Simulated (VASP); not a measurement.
ZrO2: single point with PBE0

The system is ZrO2.

```
Zr O
1.0
     0.00000    2.54471    2.54471
     2.54471    0.00000    2.54471
     2.54471    2.54471    0.00000
Zr O
1 2
Direct
  0.00000 0.00000 0.00000
  0.25000 0.25000 0.25000
  0.75000 0.75000 0.75000
```

```yaml
Program: VASP 6.6.1
Task: single point
Functional: PBE0
Potentials_or_basis: VASP PAW PBE potentials, release 64 (Zr_sv, O)
Cutoff: 520 eV
k_mesh: 6 × 6 × 6
Occupations: gaussian, width 0.01 eV
Spin: no spin polarisation
```

| Property | Result |
| --- | --- |
| Pressure | -2.5 GPa |
| Band gap on the k mesh | 5.73 eV (least direct gap 6.13 eV) |

Levels at points of the mesh, in eV from the valence-band top:
| k point | band 10 | band 11 | band 12 | band 13 | band 14 | band 15 |
| --- | --- | --- | --- | --- | --- | --- |
| (0.00, 0.00, 0.00) | -0.59 | -0.59 | -0.59 | 5.73 | 5.73 | 8.83 |
| (0.50, 0.00, 0.00) | -2.75 | -1.83 | -1.83 | 6.42 | 6.42 | 8.56 |
| (0.50, 0.50, 0.00) | -1.63 | -1.63 | 0.00 | 6.13 | 7.29 | 8.27 |

Wall time 39 min on 1 thread of Intel(R) Xeon(R) Platinum 8488C (Sapphire Rapids) (shared host), peak memory 0.18 GiB.

Caveat: the PAW data sets were made with another functional, which shifts forces and pressure a little. A k mesh can miss the band edges.
